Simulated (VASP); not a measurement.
# BiIr: single point with PBEsol

BiIr:

```
Ir Bi
1.0
     0.00000    2.75166    2.75166
     2.75166    0.00000    2.75166
     2.75166    2.75166    0.00000
Ir Bi
1 1
Direct
  0.50000 0.50000 0.50000
  0.00000 0.00000 0.00000
```

```
Program                : VASP 6.6.1
Task                   : single point
Functional             : PBEsol
Potentials or basis    : VASP PAW PBE potentials, release 64 (Ir, Bi_d)
Cutoff                 : 520 eV
k mesh                 : 10 × 10 × 10
Occupations            : gaussian, width 0.05 eV
Spin                   : no spin polarisation
Dipole correction      : no
Further INCAR settings : ALGO = Normal; EDIFF = 1e-07; NBANDS = 19
```

The pressure is 3.1 GPa and the band gap on the k mesh is zero (bands 12 and 13 overlap by 2.93 eV).

Levels at points of the mesh, in eV from the Fermi level:
| k point | band 9 | band 10 | band 11 | band 12 | band 13 | band 14 | band 15 | band 16 |
| --- | --- | --- | --- | --- | --- | --- | --- | --- |
| (0.00, 0.00, 0.00) | -2.13 | -1.81 | -1.81 | 2.02 | 2.02 | 2.02 | 4.26 | 7.44 |
| (0.50, 0.00, 0.00) | -4.01 | -1.36 | -1.36 | -0.98 | 4.34 | 6.19 | 6.19 | 6.77 |
| (0.50, 0.50, 0.00) | -1.39 | -1.06 | -1.06 | -0.91 | -0.91 | -0.32 | 1.74 | 8.69 |

It took 19 s on 1 thread of Intel(R) Xeon(R) 6975P-C (Granite Rapids), on a shared host, peak memory 0.19 GiB.

Caveat: the cell stands under pressure; the PAW data sets were made with another functional, which shifts forces and pressure a little; spin-orbit coupling is left out, which moves the levels of the heavy elements.
